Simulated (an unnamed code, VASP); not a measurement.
ZnGeP2: VASP beside the unnamed code

File POSCAR:

```
ZnGeP2
1.0
   -2.6961071790      2.6961071790      5.3119299855
    2.6961071790     -2.6961071790      5.3119299855
    2.6961071790      2.6961071790     -5.3119299855
Zn Ge P
2 2 4
Direct
    0.7500000000      0.2500000000      0.5000000000
    0.0000000000      0.0000000000      0.0000000000
    0.2500000000      0.7500000000      0.5000000000
    0.5000000000      0.5000000000      0.0000000000
    0.1283709040      0.6250000000      0.0033709040
    0.8750000000      0.8716290960      0.4966290960
    0.3750000000      0.3783709040      0.5033709040
    0.6216290960      0.1250000000      0.9966290960
```

INCAR.step1

```
SYSTEM = ZnGeP2
ALGO     = Normal         ! electronic algorithm
EDIFF    = 1E-5           ! SCF threshold, eV
ENCUT    = 550            ! plane-wave cutoff, eV
GGA      = PE             ! functional
GGA_COMPAT= .FALSE.      
ISMEAR   = 0              ! smearing method
LASPH    = .TRUE.         ! aspherical terms in the spheres
LCHARG   = .FALSE.        ! write CHGCAR
LREAL    = .FALSE.        ! projectors in reciprocal space
LWAVE    = .TRUE.         ! write WAVECAR
NBANDS   = 46             ! bands
NELM     = 120            ! most SCF steps
PREC     = Accurate       ! precision mode
SIGMA    = 0.01           ! smearing width, eV
```

INCAR.step2

```
SYSTEM = ZnGeP2
ALGO     = Normal         ! electronic algorithm
EDIFF    = 1E-6           ! SCF threshold, eV
ENCUT    = 550            ! plane-wave cutoff, eV
GGA_COMPAT= .FALSE.      
ISIF     = 2              ! what is computed and relaxed
ISMEAR   = 0              ! smearing method
ISTART   = 1            
LASPH    = .TRUE.         ! aspherical terms in the spheres
LCHARG   = .FALSE.        ! write CHGCAR
LMIXTAU  = .TRUE.       
LREAL    = .FALSE.        ! projectors in reciprocal space
LWAVE    = .FALSE.        ! write WAVECAR
METAGGA  = R2SCAN         ! meta-GGA
NBANDS   = 46             ! bands
NELM     = 120            ! most SCF steps
PREC     = Accurate       ! precision mode
SIGMA    = 0.01           ! smearing width, eV
```

KPOINTS

```
k-points
0
G
  6 6 6
  0 0 0
```

Input for the unnamed code:

```yaml
crystal:
  lattice:
    - [-2.696107179, 2.696107179, 5.3119299855]
    - [2.696107179, -2.696107179, 5.3119299855]
    - [2.696107179, 2.696107179, -5.3119299855]
  atoms:
    - { symbol: Zn, position: [0.75, 0.25, 0.5] }
    - { symbol: Zn, position: [0.0, 0.0, 0.0] }
    - { symbol: Ge, position: [0.25, 0.75, 0.5] }
    - { symbol: Ge, position: [0.5, 0.5, 0.0] }
    - { symbol: P, position: [0.128370904, 0.625, 0.003370904] }
    - { symbol: P, position: [0.875, 0.871629096, 0.496629096] }
    - { symbol: P, position: [0.375, 0.378370904, 0.503370904] }
    - { symbol: P, position: [0.621629096, 0.125, 0.996629096] }
kpoints:
  mp_grid: { grid: [6, 6, 6] }
  band_path:
    path:
      - [0.0, 0.0, 0.0]
      - [0.0, 0.0, 0.5]
      - [0.25, 0.25, 0.25]
      - [0.0, 0.5, 0.0]
      - [0.5, 0.5, -0.5]
      - [0.3144035238, 0.6855964762, -0.3144035238]
      - [-0.3144035238, 0.3144035238, 0.3144035238]
      - [-0.1288070476, 0.1288070476, 0.5]
      - [0.5, 0.5, -0.1288070476]
      - [0.432292, -0.432292, 0.432292]
    npoints: 1
hamiltonian:
  xc: r2scan
scf:
  occupations: { method: fixed }
  n_extra_bands: 6
output:
  forces: true
  stress: true
  eigenvalues: true
```

Change from the starting cell: hydrostatic strain -1.0%.

Alike in both runs: task single point; functional r2SCAN; k mesh 6 × 6 × 6; no spin polarisation.

|  | VASP | unnamed code |
| --- | --- | --- |
| version | VASP 6.6.1 | unnamed code |
| potentials or method | VASP PAW PBE potentials, release 64 (Zn, Ge_d, P) | plane waves, PAW |
| plane-wave cutoff (eV) | 550 | 500 |
| occupations | gaussian, width 0.01 eV | fixed |
| valence electrons in the cell | 72 | 72 |

|  | VASP | unnamed code | unnamed code less VASP |
| --- | --- | --- | --- |
| gap on the k mesh at the Fermi level (eV) | 1.47 | 1.46 | -0.012 |
| pressure (GPa) | 2.6 | 2.7 | +0.07 |
| rms of the force components (eV/Å) | 0.006 | 0.000 | -0.0057 |

VASP's potentials were made for PBE, not for r2SCAN. Atom by atom the forces differ by 0.006 eV/Å (rms over components).

How long it took:

|  | VASP | unnamed code |
| --- | --- | --- |
| wall time | not given | 17 s |
| run on | 1 core | 2 threads |
| processor | virtual AMD Turin | AMD EPYC 7R13 (Zen 3) |
| launch command | `mpirun -np 1 vasp_std > vasp.out` | `dft run input.yaml --threads 2 --pin off --max-ram 20275MiB --backend cpu --events-out ev --progress --plain --runs-dir out` |

Each time is that of a single run on a shared host, so it is rough. A time includes anything else that the run computed. The unnamed code was a development build. These times show the scale of the cost.
